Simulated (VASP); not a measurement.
# Si (Fd-3m) in VASP: relaxation of cell and atoms with LDA

Aim: the relaxation of cell and atoms of Si with LDA.

Program: VASP 6.6.1. These are calculated values, not measurements. Logs are shortened: lines on timing, memory, paths and dates and some standing lists are left out, and cuts for length are marked.

### 1 The cell of the first run

Symmetry: Fd-3m, No. 227, cubic system. The conventional cell has a = 5.402 Å, b = 5.402 Å, c = 5.402 Å, α = 90.00°, β = 90.00°, γ = 90.00°. Si (site symmetry -43m) has 4 Si at 2.34 Å within 3.1 Å.

### 2 Relaxation of cell and atoms, LDA

File INCAR:

```
SYSTEM = Si
PREC = Accurate ; ENCUT = 500
EDIFF = 1E-7 ; ISMEAR = 0
SIGMA = 0.02 ; LREAL = .False.
LASPH = .True. ; NELM = 120
ALGO = Normal ; ISIF = 3
LWAVE = .False. ; LCHARG = .False.
GGA = CA ; IBRION = 2
NSW = 100 ; EDIFFG = -0.005
GGA_COMPAT = .False. ; NELMIN = 4
```

File KPOINTS:

```
Automatic mesh
0
Gamma
  12 12 12
  0 0 0
```

File POSCAR:

```
Si
1.0
    0.0000000000      2.7009711365      2.7009711365
    2.7009711365      0.0000000000      2.7009711365
    2.7009711365      2.7009711365      0.0000000000
Si
2
Direct
    0.7500000000      0.7500000000      0.7500000000
    0.5000000000      0.5000000000      0.5000000000
```

Potentials or basis: VASP PAW LDA potentials, release 64 (Si).

On the command line:

```sh
$ cat potpaw_LDA.64/Si/POTCAR > POTCAR
$ mpirun -np 1 vasp_std > vasp.out
```

OUTCAR:

```text
SYSTEM = Si
   PREC = Accurate
   ENCUT = 500
   EDIFF = 1E-7
   ISMEAR = 0
   LREAL = .False.
   LASPH = .True.
   NELM = 120
   ISIF = 3
   GGA = CA
   IBRION = 2
   NSW = 100
   EDIFFG = -0.005
   NELMIN = 4

 ion  position               nearest neighbor table
   1  0.750  0.750  0.750-   2 2.34   2 2.34   2 2.34   2 2.34
   2  0.500  0.500  0.500-   1 2.34   1 2.34   1 2.34   1 2.34

  LATTYP: Found a face centered cubic cell.
 ALAT       =     5.4019422730

  Lattice vectors:

 A1 = (   0.0000000000,   2.7009711365,   2.7009711365)
 A2 = (   2.7009711365,   0.0000000000,   2.7009711365)
 A3 = (   2.7009711365,   2.7009711365,   0.0000000000)

Analysis of symmetry for initial positions (statically):
=====================================================================
 Subroutine PRICEL returns:
 Original cell was already a primitive cell.

 Routine SETGRP: Setting up the symmetry group for a
 face centered cubic supercell.

 Subroutine GETGRP returns: Found 48 space group operations
 (whereof 24 operations were pure point group operations)
 out of a pool of 48 trial point group operations.

The static configuration has the point symmetry T_d .
 The point group associated with its full space group is O_h .

Analysis of symmetry for dynamics (positions and initial velocities):
=====================================================================
 Subroutine PRICEL returns:
 Original cell was already a primitive cell.

 Routine SETGRP: Setting up the symmetry group for a
 face centered cubic supercell.

 Subroutine GETGRP returns: Found 48 space group operations
 (whereof 24 operations were pure point group operations)
 out of a pool of 48 trial point group operations.

The dynamic configuration has the point symmetry T_d .
 The point group associated with its full space group is O_h .

 Subroutine INISYM returns: Found 48 space group operations
 (whereof 24 operations are pure point group operations),
 and found     1 'primitive' translations

----------------------------------------------------------------------------------------

                                     Primitive cell

  volume of cell :      39.4085

  direct lattice vectors                    reciprocal lattice vectors
     0.000000000  2.700971137  2.700971137    -0.185118602  0.185118602  0.185118602
     2.700971137  0.000000000  2.700971137     0.185118602 -0.185118602  0.185118602
     2.700971137  2.700971137  0.000000000     0.185118602  0.185118602 -0.185118602

  length of vectors
     3.819750013  3.819750013  3.819750013     0.320634824  0.320634824  0.320634824

  position of ions in fractional coordinates (direct lattice)
     0.750000000  0.750000000  0.750000000
     0.500000000  0.500000000  0.500000000

  ion indices of the primitive-cell ions
   primitive index   ion index
                 1           1
                 2           2

----------------------------------------------------------------------------------------

 KPOINTS: Automatic mesh

Automatic generation of k-mesh.
 Grid dimensions read from file:
 generate k-points for:   12   12   12

 Generating k-lattice:

  Cartesian coordinates                     Fractional coordinates (reciprocal lattice)
    -0.015426550  0.015426550  0.015426550     0.083333333  0.000000000  0.000000000
     0.015426550 -0.015426550  0.015426550     0.000000000  0.083333333  0.000000000
     0.015426550  0.015426550 -0.015426550     0.000000000  0.000000000  0.083333333

  Length of vectors
     0.026719569  0.026719569  0.026719569

  Shift w.r.t. Gamma in fractional coordinates (k-lattice)
     0.000000000  0.000000000  0.000000000

 Subroutine IBZKPT returns following result:
 ===========================================

 Found     72 irreducible k-points:

 Following reciprocal coordinates:
            Coordinates               Weight
  0.000000  0.000000  0.000000      1.000000
  0.083333  0.000000  0.000000      8.000000
  0.166667  0.000000  0.000000      8.000000
  0.250000  0.000000  0.000000      8.000000
  0.333333  0.000000  0.000000      8.000000
  0.416667  0.000000  0.000000      8.000000
[... 16 lines left out ...]
  0.500000  0.166667  0.000000     24.000000
 -0.416667  0.166667  0.000000     24.000000
 [... further k-points ...]
   k-points           NKPTS =     72   k-points in BZ     NKDIM =     72   number of bands    NBANDS=      8
   number of dos      NEDOS =    301   number of ions     NIONS =      2
   total plane-waves  NPLWV =  21952
   dimension x,y,z NGX =    28 NGY =   28 NGZ =   28
   dimension x,y,z NGXF=    56 NGYF=   56 NGZF=   56
   ions per type =               2
   NGX,Y,Z   is equivalent  to a cutoff of  12.19, 12.19, 12.19 a.u.
   NGXF,Y,Z  is equivalent  to a cutoff of  24.37, 24.37, 24.37 a.u.
 SYSTEM =  Si
   PREC   = accura    normal or accurate (medium, high low for compatibility)
   ISTART =      0    job   : 0-new  1-cont  2-samecut
   ICHARG =      2    charge: 1-file 2-atom 10-const
   ISPIN  =      1    spin polarized calculation?
   LNONCOLLINEAR =      F non collinear calculations
   LSORBIT =      F    spin-orbit coupling
   LASPH  =      T    aspherical Exc in radial PAW
   ENCUT  =  500.0 eV  36.75 Ry    6.06 a.u.   6.96  6.96  6.96*2*pi/ulx,y,z
   NELM   =    120;   NELMIN=  4; NELMDL= -5     # of ELM steps
   EDIFF  = 0.1E-06   stopping-criterion for ELM
   LREAL  =      F    real-space projection
   EDIFFG = -.5E-02   stopping-criterion for IOM
   NSW    =    100    number of steps for IOM
   IBRION =      2    ionic relax: 0-MD 1-quasi-New 2-CG
   NFREE  =      1    steps in history (QN), initial steepest desc. (CG)
   ISIF   =      3    stress and relaxation
   ISYM   =      2    0-nonsym 1-usesym 2-fastsym
   POTIM  = 0.5000    time-step for ionic-motion
   TEBEG  =    0.0;   TEEND  =   0.0 temperature during run
   PSTRESS=    0.0 pullay stress
   NELECT =       8.0000    total number of electrons
   NUPDOWN=      -1.0000    fix difference up-down
   EMIN   =  10.00;   EMAX   =-10.00  energy-range for DOS
   EFERMI =   0.00;   METHOD = LEGACY
   ISMEAR =     0;   SIGMA  =   0.02  broadening in eV -4-tet -1-fermi 0-gaus
   EFERMI_NEDOS =   21; number of points for ismear=-14 and -15
   IALGO  =     38    algorithm
   IMIX   =      4    mixing-type and parameters
     AMIX     =   0.40;   BMIX     =  1.00
     AMIX_MAG =   1.60;   BMIX_MAG =  1.00
  volume/ion in A,a.u.               =      19.70       132.97
  Fermi-wavevector in a.u.,A,eV,Ry     =   0.962147  1.818195 12.595285  0.925727
  Thomas-Fermi vector in A             =   2.091581
   LORBIT       =      0    0 simple, 1 ext, 2 COOP (PROOUT), +10 PAW based schemes
   GGA     = CA    functional components
   LHFCALC =     F    Hartree Fock is set to
   AEXX    =    0.0000 exact exchange contribution
   IVDW    =     0    specifies the selected vdW correction
   LEPSILON=     F    determine dielectric tensor
   LRPA    =     F    only Hartree local field effects (RPA)
 conjugate gradient relaxation of ions
 non-spin polarized calculation
 Gauss-broadening in eV      SIGMA  =   0.02
  energy-cutoff  :      500.00
  volume of cell :       39.41
 maximum number of plane-waves:      1018
   NGX = 13   NGY = 13   NGZ = 13

--------------------------------------- Ionic step        1  -------------------------------------------

 number of electron       8.0000001 magnetization

 Free energy of the ion-electron system (eV)
  ---------------------------------------------------
  ext. energy  EPLUGINS =         0.00000000
  ---------------------------------------------------
  free energy    TOTEN  =       -11.91970220 eV

  energy without entropy =      -11.91970220  energy(sigma->0) =      -11.91970220

------------------------ aborting loop because EDIFF is reached ----------------------------------------

  FORCE on cell =-STRESS in cart. coord.  units (eV):
  Direction    XX          YY          ZZ          XY          YZ          ZX
  --------------------------------------------------------------------------------------
  -------------------------------------------------------------------------------------
  Total        0.0115386      0.0115386      0.0115386      0.0000000     -0.0000000     -0.0000000
  in kB        0.4691103      0.4691103      0.4691103      0.0000000     -0.0000000     -0.0000000
  external PRESSURE =       0.4691103 kB  Pullay stress =       0.0000000 kB

 VOLUME and BASIS-vectors are now :
 -----------------------------------------------------------------------------
  energy-cutoff  :      500.00
  volume of cell :       39.41
      direct lattice vectors                 reciprocal lattice vectors
     0.000000000  2.700971137  2.700971137    -0.185118602  0.185118602  0.185118602
     2.700971137  0.000000000  2.700971137     0.185118602 -0.185118602  0.185118602
     2.700971137  2.700971137  0.000000000     0.185118602  0.185118602 -0.185118602

 POSITION                                       TOTAL-FORCE (eV/Angst)
 -----------------------------------------------------------------------------------
      4.05146      4.05146      4.05146         0.000000      0.000000      0.000000
      2.70097      2.70097      2.70097        -0.000000     -0.000000     -0.000000
 -----------------------------------------------------------------------------------
    total drift:                                0.000000      0.000000     -0.000000

  FREE ENERGIE OF THE ION-ELECTRON SYSTEM (eV)
  ---------------------------------------------------
  free  energy   TOTEN  =       -11.9197022016 eV

  energy  without entropy=      -11.9197022016  energy(sigma->0) =      -11.91970220

--------------------------------------- Ionic step        2  -------------------------------------------

 number of electron       8.0000001 magnetization

 Free energy of the ion-electron system (eV)
  ---------------------------------------------------
  ext. energy  EPLUGINS =         0.00000000
  ---------------------------------------------------
  free energy    TOTEN  =       -11.91970333 eV

  energy without entropy =      -11.91970333  energy(sigma->0) =      -11.91970333

 E-fermi :   6.0096     XC(G=0):  -9.6626

 val. band max:        5.9246329836   @ k =   0.0000   0.0000   0.0000
 cond. band min:       6.3680636076   @ k =   0.4167   0.4167   0.0000
 fundamental gap:      0.4434306240
 Fermi energy:         6.0096160497

 k-point     1 :       0.0000    0.0000    0.0000
  band No.  band energies     occupation
      1      -6.1362      2.00000
      2       5.9246      2.00000
      3       5.9246      2.00000
      4       5.9246      2.00000
      5       8.4552      0.00000
      6       8.4552      0.00000
      7       8.4552      0.00000
      8       9.3073      0.00000

 k-point     2 :       0.0833    0.0000    0.0000
  band No.  band energies     occupation
      1      -6.0440      2.00000
      2       5.0557      2.00000
      3       5.7782      2.00000
      4       5.7782      2.00000
      5       8.4998      0.00000
      6       8.6700      0.00000
      7       8.6700      0.00000
      8       9.9641      0.00000

 k-point     3 :       0.1667    0.0000    0.0000
  band No.  band energies     occupation
      1      -5.7701      2.00000
      2       3.5174      2.00000
      3       5.4675      2.00000
      4       5.4675      2.00000
      5       8.2354      0.00000
      6       9.1097      0.00000
      7       9.1097      0.00000
      8      11.3742      0.00000
[... 210 lines left out ...]
 k-point    23 :       0.5000    0.1667    0.0000
  band No.  band energies     occupation
      1      -3.6025      2.00000
      2      -0.7521      2.00000
      3       3.1000      2.00000
      4       4.1251      2.00000
      5       7.8802      0.00000
      6       9.9969      0.00000
      7      10.5108      0.00000
      8      12.2977      0.00000

 k-point    24 :      -0.4167    0.1667    0.0000
  band No.  band energies     occupation
      1      -3.4840      2.00000
      2      -0.9167      2.00000
      3       2.8812      2.00000
      4       4.3131      2.00000
      5       8.0326      0.00000
      6       9.9415      0.00000
      7      10.2813      0.00000
      8      13.8548      0.00000

 [... further k-points ...]

------------------------ aborting loop because EDIFF is reached ----------------------------------------

  FORCE on cell =-STRESS in cart. coord.  units (eV):
  Direction    XX          YY          ZZ          XY          YZ          ZX
  --------------------------------------------------------------------------------------
  -------------------------------------------------------------------------------------
  Total       -0.0085846     -0.0085846     -0.0085846      0.0000000      0.0000000     -0.0000000
  in kB       -0.3487226     -0.3487226     -0.3487226      0.0000000      0.0000000     -0.0000000
  external PRESSURE =      -0.3487226 kB  Pullay stress =       0.0000000 kB

 VOLUME and BASIS-vectors are now :
 -----------------------------------------------------------------------------
  energy-cutoff  :      500.00
  volume of cell :       39.44
      direct lattice vectors                 reciprocal lattice vectors
    -0.000000000  2.701722890  2.701722890    -0.185067093  0.185067093  0.185067093
     2.701722890 -0.000000000  2.701722890     0.185067093 -0.185067093  0.185067093
     2.701722890  2.701722890 -0.000000000     0.185067093  0.185067093 -0.185067093

 POSITION                                       TOTAL-FORCE (eV/Angst)
 -----------------------------------------------------------------------------------
      4.05258      4.05258      4.05258        -0.000000     -0.000000      0.000000
      2.70172      2.70172      2.70172         0.000000      0.000000     -0.000000
 -----------------------------------------------------------------------------------
    total drift:                                0.000000      0.000000     -0.000000

  FREE ENERGIE OF THE ION-ELECTRON SYSTEM (eV)
  ---------------------------------------------------
  free  energy   TOTEN  =       -11.9197033270 eV

  energy  without entropy=      -11.9197033270  energy(sigma->0) =      -11.91970333

 reached required accuracy - stopping structural energy minimisation
```

Run time: 14 s. Hardware: 1 thread of Intel Xeon 8481C, shared host; peak memory 0.14 GiB.

Results:

```yaml
Free_energy: -11.9197 eV
Relaxed_volume: 19.72 Å³/atom
Relaxed_cell: a = 3.821 Å, b = 3.821 Å, c = 3.821 Å, α = 60.00°, β = 60.00°, γ = 60.00°
Space_group_after_relaxing_to_0.1_Å: Fd-3m (No. 227)
Energy_gained_by_relaxing: 0.0 meV/atom
Ionic_steps: 2
Pressure_after_relaxing: 0.0 GPa
Band_gap_on_the_k_mesh: 0.44 eV (least direct gap 2.53 eV)
```

Final structure:
```
Si
1.0
     0.00000    2.70172    2.70172
     2.70172    0.00000    2.70172
     2.70172    2.70172    0.00000
Si
2
Direct
  0.75000 0.75000 0.75000
  0.50000 0.50000 0.50000
```

A k mesh can miss the band edges.
